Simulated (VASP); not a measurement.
The system is B3O.

```xyz
8
Lattice="4.1695 0.0000 0.0000 -2.0847 3.6109 0.0000 0.0000 0.0000 3.7667" Properties=species:S:1:pos:R:3 pbc="T T T"
B     0.6494    1.1248    0.9417
B    -0.6494    1.1248    2.8250
B     2.8707    0.0000    0.9417
B     1.4353    2.4861    2.8250
B    -1.4353    2.4861    0.9417
B     1.2988    0.0000    2.8250
O     0.0000    0.0000    0.0000
O     0.0000    0.0000    1.8833
```

```yaml
Program: VASP 6.6.1
Task: relaxation of cell and atoms
Functional: PBE
Potentials_or_basis: VASP PAW PBE potentials, release 64 (B, O)
Cutoff: 600 eV
k_mesh: 6 × 6 × 4
Occupations: gaussian, width 0.1 eV
Spin: no spin polarisation
```

At the start: pressure 47.6 GPa; volume 7.09 Å³/atom.

**Question.** How do energy, volume and symmetry change on relaxing?

**Answer.** Over 28 steps the energy falls by 1696.9 meV/atom and the volume is 6.83 Å³/atom (-3.6 %); space group P6_3/mcm (No. 193, to 0.1 Å) before and after.

The path:
```tsv
step	energy change (eV)	largest force (eV/Å)	pressure (GPa)	volume (Å³)
1	0.0000	6.6643	47.57	56.71
2	-6.0947	0.2903	-29.55	75.39
3	-6.5810	0.6609	-22.27	70.29
4	-8.8350	0.0073	-14.96	61.67
5	-9.4772	0.4771	-1.46	56.75
6	-8.8696	0.9971	56.70	47.18
7	-9.6176	0.5986	8.22	54.33
8	-9.6226	0.6570	11.90	53.52
9	-10.6845	0.3400	7.80	54.93
10	-12.4454	1.1899	4.32	56.62
11	-12.4962	0.9546	4.72	56.61
12	-12.5011	1.0704	4.37	56.62
13	-12.8042	0.3937	-14.66	59.78
14	-12.8073	0.4016	-13.38	59.53
15	-13.0984	0.4004	-10.65	58.16
16	-13.3136	0.0019	-5.24	56.75
17	-13.0408	2.0045	14.95	53.97
18	-13.3544	0.0685	-2.85	56.27
19	-13.3601	0.6225	3.93	55.19
20	-13.3779	0.2262	-0.14	55.80
21	-13.5104	0.6291	3.59	54.74
22	-13.5144	0.5416	2.97	54.89
23	-13.5617	0.0997	-3.29	55.62
24	-13.5618	0.1140	-3.04	55.59
25	-13.5730	0.0682	-0.88	54.99
26	-13.5750	0.0347	0.69	54.58
27	-13.5750	0.0386	0.50	54.62
28	-13.5754	0.0005	-0.02	54.67
```

Final structure:
```
B O
1.0
     3.09715    0.00000    0.00000
    -1.54858    2.68221    0.00000
     0.00000    0.00000    6.58055
B O
6 2
Direct
  0.33442 0.33442 0.25000
  0.00000 0.33442 0.75000
  0.66558 0.00000 0.25000
  0.66558 0.66558 0.75000
  0.00000 0.66558 0.25000
  0.33442 0.00000 0.75000
  0.00000 0.00000 0.00000
  0.00000 0.00000 0.50000
```

Caveat: the k points lie up to 0.39 Å⁻¹ apart in the final cell, too coarse for converged energies and pressures of a metal; a cell axis changed by over 15 % at a fixed basis, so the end point is rough.

Time and hardware: the PBE cell relaxation behind this (8 atoms in its input) took 6.9 min of wall time on one MPI rank of Intel Xeon 8481C. Command: `mpirun -np 1 vasp_std > vasp.out`. The host was shared with other jobs, which can slow a run.
